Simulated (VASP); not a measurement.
# SnO in VASP: notebook

Runs on SnO. Level: PBE+D3(BJ). Tasks: single point.

All numbers are computed with VASP 6.6.1; they aren't measurements. Logs are shortened: lines on timing, memory, paths and dates and some standing lists are left out, and cuts for length are marked.

### Step 1. The cell of the first run

The cell holds a slab with vacuum, 8 atoms: a = 3.940 Å, b = 3.376 Å, c = 22.827 Å, α = 90.00°, β = 90.00°, γ = 90.00°.

### Step 2. Single point, PBE+D3(BJ) (layers slid over each other)

INCAR

```
SYSTEM = SnO
ALGO = Normal
DIPOL = 0.5 0.5 0.406
EDIFF = 1E-6
ENCUT = 520
GGA = PE
GGA_COMPAT = .False.
IDIPOL = 3
ISIF = 2
ISMEAR = 0
IVDW = 12
LASPH = .True.
LCHARG = .True.
LDIPOL = .True.
LELF = .True.
LREAL = .False.
LVACPOTAV = .True.
LVHAR = .True.
LWAVE = .False.
NBANDS = 50
NELM = 120
NELMDL = -8
PREC = Accurate
SIGMA = 0.05
```

KPOINTS

```
k-points
0
Gamma
  7 8 1
  0 0 0
```

POSCAR

```
SnO
1.0
    3.9397224397      0.0000000000      0.0000000000
    0.0000000000      3.3762906050      0.0000000000
    0.0000000000      0.0000000000     22.8268132960
Sn O
4 4
Direct
    0.1289478484      0.2500000000      0.3138154483
    0.6289478484      0.7500000000      0.1971365841
   -0.1210521516      0.1250000000      0.6144884577
    0.3789478484      0.6250000000      0.4978095935
    0.4310521516      0.7500000000      0.2846288212
   -0.0689478484      0.2500000000      0.2263232112
    0.1810521516      0.6250000000      0.5853018306
   -0.3189478484      0.1250000000      0.5269962206
```

Potentials or basis: VASP PAW PBE potentials, release 64 (Sn_d, O).

The run is started by

```bash
$ cat potpaw_PBE.64/Sn_d/POTCAR potpaw_PBE.64/O/POTCAR > POTCAR
$ mpirun -np 1 vasp_std > vasp.out
```

OUTCAR:

```text
SYSTEM = SnO
   EDIFF = 1E-6
   ENCUT = 520
   GGA = PE
   ISIF = 2
   ISMEAR = 0
   IVDW = 12
   LASPH = .True.
   LREAL = .False.
   NELM = 120
   NELMDL = -8
   PREC = Accurate
 IVDW          = 12

 ion  position               nearest neighbor table
   1  0.129  0.250  0.314-   6 2.14   5 2.17   5 2.17   2 3.72   2 3.72   2 3.72   2 3.72
   2  0.629  0.750  0.197-   5 2.14   6 2.17   6 2.17   1 3.72   1 3.72   1 3.72   1 3.72
   3  0.879  0.125  0.614-   8 2.14   7 2.17   7 2.17   4 3.72   4 3.72   4 3.72   4 3.72
   4  0.379  0.625  0.498-   7 2.14   8 2.17   8 2.17   3 3.72   3 3.72   3 3.72   3 3.72
   5  0.431  0.750  0.285-   2 2.14   1 2.17   1 2.17
   6  0.931  0.250  0.226-   1 2.14   2 2.17   2 2.17
   7  0.181  0.625  0.585-   4 2.14   3 2.17   3 2.17
   8  0.681  0.125  0.527-   3 2.14   4 2.17   4 2.17

  LATTYP: Found a simple orthorhombic cell.
 ALAT       =     3.3762906050
 B/A-ratio  =     1.1668789511
 C/A-ratio  =     6.7609148520

  Lattice vectors:

 A1 = (   0.0000000000,  -3.3762906050,   0.0000000000)
 A2 = (   3.9397224397,   0.0000000000,   0.0000000000)
 A3 = (   0.0000000000,   0.0000000000,  22.8268132960)

Analysis of symmetry for initial positions (statically):
=====================================================================
 Subroutine PRICEL returns:
 Original cell was already a primitive cell.

 Routine SETGRP: Setting up the symmetry group for a
 simple orthorhombic supercell.

 Subroutine GETGRP returns: Found  1 space group operations
 (whereof  1 operations were pure point group operations)
 out of a pool of  8 trial point group operations.

The static configuration has the point symmetry C_1 .

Analysis of symmetry for dynamics (positions and initial velocities):
=====================================================================
 Subroutine PRICEL returns:
 Original cell was already a primitive cell.

 Routine SETGRP: Setting up the symmetry group for a
 simple orthorhombic supercell.

 Subroutine GETGRP returns: Found  1 space group operations
 (whereof  1 operations were pure point group operations)
 out of a pool of  8 trial point group operations.

The dynamic configuration has the point symmetry C_1 .

 Subroutine INISYM returns: Found  1 space group operations
 (whereof  1 operations are pure point group operations),
 and found     1 'primitive' translations

[... 113 lines left out ...]
   ISYM   =      2    0-nonsym 1-usesym 2-fastsym
   POTIM  = 0.5000    time-step for ionic-motion
   TEBEG  =    0.0;   TEEND  =   0.0 temperature during run
   PSTRESS=    0.0 pullay stress
   NELECT =      80.0000    total number of electrons
   NUPDOWN=      -1.0000    fix difference up-down
   EMIN   =  10.00;   EMAX   =-10.00  energy-range for DOS
   EFERMI =   0.00;   METHOD = LEGACY
   ISMEAR =     0;   SIGMA  =   0.05  broadening in eV -4-tet -1-fermi 0-gaus
   EFERMI_NEDOS =   21; number of points for ismear=-14 and -15
   IALGO  =     38    algorithm
   IMIX   =      4    mixing-type and parameters
     AMIX     =   0.40;   BMIX     =  1.00
     AMIX_MAG =   1.60;   BMIX_MAG =  1.00
  volume/ion in A,a.u.               =      37.95       256.13
  Fermi-wavevector in a.u.,A,eV,Ry     =   1.049513  1.983292 14.986518  1.101478
  Thomas-Fermi vector in A             =   2.184479
   LORBIT       =      0    0 simple, 1 ext, 2 COOP (PROOUT), +10 PAW based schemes
   GGA     = PE    functional components
   LHFCALC =     F    Hartree Fock is set to
   AEXX    =    0.0000 exact exchange contribution
   IVDW    =    12    specifies the selected vdW correction
   LEPSILON=     F    determine dielectric tensor
   LRPA    =     F    only Hartree local field effects (RPA)
 non-spin polarized calculation
 Gauss-broadening in eV      SIGMA  =   0.05
  energy-cutoff  :      520.00
  volume of cell :      303.63
 maximum number of plane-waves:      8229
 NGX is ok and might be reduce to    30
   NGX = 15   NGY = 13   NGZ = 85

 number of electron      80.0000014 magnetization

 dipolmoment           0.000000      0.000000     -0.004534 electrons x Angstroem

 Free energy of the ion-electron system (eV)
  ---------------------------------------------------
  ext. energy  EPLUGINS =         0.00000000
  ---------------------------------------------------
  free energy    TOTEN  =       -44.77811210 eV

  energy without entropy =      -44.77811210  energy(sigma->0) =      -44.77811210

 E-fermi :   0.0266     XC(G=0):  -5.5968

 val. band max:       -0.1972233434   @ k =   0.2857   0.3750   0.0000
 cond. band min:       2.1301741296   @ k =   0.4286   0.0000   0.0000
 fundamental gap:      2.3273974730
 Fermi energy:         0.0265810597

 k-point     1 :       0.0000    0.0000    0.0000
  band No.  band energies     occupation
      1     -20.8602      2.00000
      2     -20.7990      2.00000
      3     -20.5522      2.00000
      4     -20.4907      2.00000
      5     -20.4879      2.00000
      6     -20.4491      2.00000
[... 1261 lines left out ...]
     49       6.2847      0.00000
     50       6.5567      0.00000

 [... further k-points ...]

------------------------ aborting loop because EDIFF is reached ----------------------------------------

 Edisp (eV)   -1.31691

 E8    (eV) :    -0.5849

  FORCE on cell =-STRESS in cart. coord.  units (eV):
  Direction    XX          YY          ZZ          XY          YZ          ZX
  --------------------------------------------------------------------------------------
  -------------------------------------------------------------------------------------
  Total       0.03138     0.09840    -0.15285     0.01216     0.05337     0.06768
  in kB       0.16558     0.51924    -0.80655     0.06415     0.28164     0.35712
  external pressure =       -0.04 kB  Pullay stress =        0.00 kB

 VOLUME and BASIS-vectors are now :
 -----------------------------------------------------------------------------
  energy-cutoff  :      520.00
  volume of cell :      303.63
      direct lattice vectors                 reciprocal lattice vectors
     3.939722440  0.000000000  0.000000000     0.253824988  0.000000000  0.000000000
     0.000000000  3.376290605  0.000000000     0.000000000  0.296183035  0.000000000
     0.000000000  0.000000000 22.826813296     0.000000000  0.000000000  0.043808130

 POSITION                                       TOTAL-FORCE (eV/Angst)
 -----------------------------------------------------------------------------------
      0.50802      0.84407      7.16341        -0.039900     -0.007598      0.161357
      2.47788      2.53222      4.50000        -0.028295     -0.001030     -0.072273
      3.46281      0.42204     14.02681        -0.030699      0.001128      0.068788
      1.49295      2.11018     11.36341        -0.015053      0.006815     -0.156689
      1.69823      2.53222      6.49717         0.026556     -0.004796      0.019818
      3.66809      0.84407      5.16624         0.025433      0.001919     -0.015248
      0.71330      2.11018     13.36058         0.025116     -0.001884      0.005767
      2.68316      0.42204     12.02964         0.036840      0.005446     -0.011519
 -----------------------------------------------------------------------------------
    total drift:                               -0.001225     -0.000006     -0.000429

  FREE ENERGIE OF THE ION-ELECTRON SYSTEM (eV)
  ---------------------------------------------------
  free  energy   TOTEN  =       -46.0950208188 eV

  energy  without entropy=      -46.0950208188  energy(sigma->0) =      -46.09502082

 vacuum level on the upper side and lower side of the slab         5.082         5.143
```

OSZICAR:

```text
N       E                     dE             d eps       ncg     rms          rms(c)
DAV:   1     0.958451047197E+03    0.95845E+03   -0.38189E+04  3132   0.185E+03
DAV:   2     0.134969019551E+03   -0.82348E+03   -0.79462E+03  3252   0.517E+02
DAV:   3    -0.394401440782E+02   -0.17441E+03   -0.16964E+03  3584   0.222E+02
[... 18 lines left out ...]
DAV:  22    -0.447780791264E+02   -0.53603E-04   -0.40873E-06  2872   0.134E-02    0.369E-03
DAV:  23    -0.447780992815E+02   -0.20155E-04   -0.80681E-07  2144   0.595E-03    0.198E-03
DAV:  24    -0.447781101889E+02   -0.10907E-04   -0.56085E-07  2186   0.350E-03    0.112E-03
DAV:  25    -0.447781112186E+02   -0.10297E-05   -0.88767E-08  2128   0.302E-03    0.542E-04
DAV:  26    -0.447781120991E+02   -0.88057E-06   -0.10686E-07  1992   0.184E-03
   1 F= -.46095021E+02 E0= -.46095021E+02  d E =-.269828E-11
```

stdout:

```text
POSCAR found type information on POSCAR SnO
 POSCAR found :  2 types and       8 ions
 scaLAPACK will be used
 LDA part: xc-table for (Slater+PW92), standard interpolation
 POSCAR, INCAR and KPOINTS ok, starting setup
 FFT: planning ... GRIDC
 FFT: planning ... GRID_SOFT
 FFT: planning ... GRID
 WAVECAR not read
 entering main loop
 -----------------------------------------------------------------------------
|                                                                             |
|           W    W    AA    RRRRR   N    N  II  N    N   GGGG   !!!           |
|           W    W   A  A   R    R  NN   N  II  NN   N  G    G  !!!           |
|           W    W  A    A  R    R  N N  N  II  N N  N  G       !!!           |
|           W WW W  AAAAAA  RRRRR   N  N N  II  N  N N  G  GGG   !            |
|           WW  WW  A    A  R   R   N   NN  II  N   NN  G    G                |
|           W    W  A    A  R    R  N    N  II  N    N   GGGG   !!!           |
|                                                                             |
|     Did not find any points to average over, which means that no vacuum     |
|     field-free region was found. Please increase the size of  your cell     |
|     in the dimension of the dipole correction to obtain accurate            |
|     workfunction values.                                                    |
|                                                                             |
 -----------------------------------------------------------------------------
```

It took 8.4 min on 1 thread of AMD EPYC 9R45 (Zen 5), shared host; peak memory 0.54 GiB.

Results:

| Quantity | Value |
| --- | --- |
| Free energy | -46.0950 eV |
| Largest force | 0.166 eV/Å |
| Band gap on the k mesh | 2.33 eV (least direct gap 2.68 eV) |
| Dispersion energy per atom | -0.165 eV |

Forces on the atoms (eV/Å):
```
Sn  -0.040 -0.008  0.161
Sn  -0.028 -0.001 -0.072
Sn  -0.031  0.001  0.069
Sn  -0.015  0.007 -0.157
O    0.027 -0.005  0.020
O    0.025  0.002 -0.015
O    0.025 -0.002  0.006
O    0.037  0.005 -0.012
```

Caveat: the cell differs from its parent crystal (layers slid over each other); spin-orbit coupling is left out, which moves the levels of the heavy elements.

### Step 3. Single point, PBE+D3(BJ) (layers slid over each other)

INCAR

```
SYSTEM = SnO
PREC     = Accurate       ! precision mode
ENCUT    = 520            ! plane-wave cutoff, eV
EDIFF    = 1E-6           ! SCF threshold, eV
ISMEAR   = 0              ! smearing method
SIGMA    = 0.05           ! smearing width, eV
LREAL    = .False.        ! projectors in reciprocal space
LASPH    = .True.         ! aspherical terms in the spheres
NELM     = 120            ! most SCF steps
ALGO     = Normal         ! electronic algorithm
ISIF     = 2              ! what is computed and relaxed
LWAVE    = .False.        ! write WAVECAR
LCHARG   = .True.         ! write CHGCAR
LDIPOL   = .True.       
IDIPOL   = 3            
DIPOL    = 0.5 0.5 0.406
GGA      = PE             ! functional
IVDW     = 12             ! dispersion correction
LELF     = .True.         ! ELF
LVHAR    = .True.       
LVACPOTAV= .True.       
NBANDS   = 50             ! bands
GGA_COMPAT= .False.      
NELMDL   = -8
```

KPOINTS

```
regular mesh
0
Gamma
  7 8 1
  0 0 0
```

POSCAR

```
SnO
1.0
    3.9397224397      0.0000000000      0.0000000000
    0.0000000000      3.3762906050      0.0000000000
    0.0000000000      0.0000000000     22.8268132960
Sn O
4 4
Direct
    0.1289478484      0.2500000000      0.3138154483
    0.6289478484      0.7500000000      0.1971365841
    0.0039478484      0.0000000000      0.6144884577
    0.5039478484      0.5000000000      0.4978095935
    0.4310521516      0.7500000000      0.2846288212
   -0.0689478484      0.2500000000      0.2263232112
    0.3060521516      0.5000000000      0.5853018306
   -0.1939478484      0.0000000000      0.5269962206
```

Potentials or basis: VASP PAW PBE potentials, release 64 (Sn_d, O).

The run is started by

```bash
$ cat potpaw_PBE.64/Sn_d/POTCAR potpaw_PBE.64/O/POTCAR > POTCAR
$ mpirun -np 1 vasp_std > vasp.out
```

Wall time 8.5 min (1 thread of AMD EPYC 9R45 (Zen 5), shared host); peak memory 0.54 GiB.

The run converged. Its results:

```yaml
Free_energy: -46.0986 eV
Largest_force: 0.172 eV/Å
Band_gap_on_the_k_mesh: 2.34 eV (least direct gap 2.47 eV)
Dispersion_energy_per_atom: -0.165 eV
```

Forces on the atoms (eV/Å):
```
Sn  -0.037 -0.007  0.168
Sn  -0.028 -0.001 -0.072
Sn  -0.030  0.001  0.069
Sn  -0.012  0.006 -0.166
O    0.025 -0.004  0.021
O    0.024  0.002 -0.015
O    0.024 -0.002  0.006
O    0.034  0.004 -0.012
```

Levels at points of the mesh, in eV from the valence-band top:
```tsv
k point	band 36	band 37	band 38	band 39	band 40	band 41	band 42	band 43	band 44	band 45
(0.00, 0.00, 0.00)	-2.07	-1.48	-1.40	-0.51	-0.11	3.29	3.54	3.59	4.38	4.88
(0.00, 0.50, 0.00)	-2.03	-0.66	-0.40	-0.34	-0.13	2.34	2.53	2.59	2.78	6.03
```

Caveat: the cell differs from its parent crystal (layers slid over each other); spin-orbit coupling is left out, which moves the levels of the heavy elements.
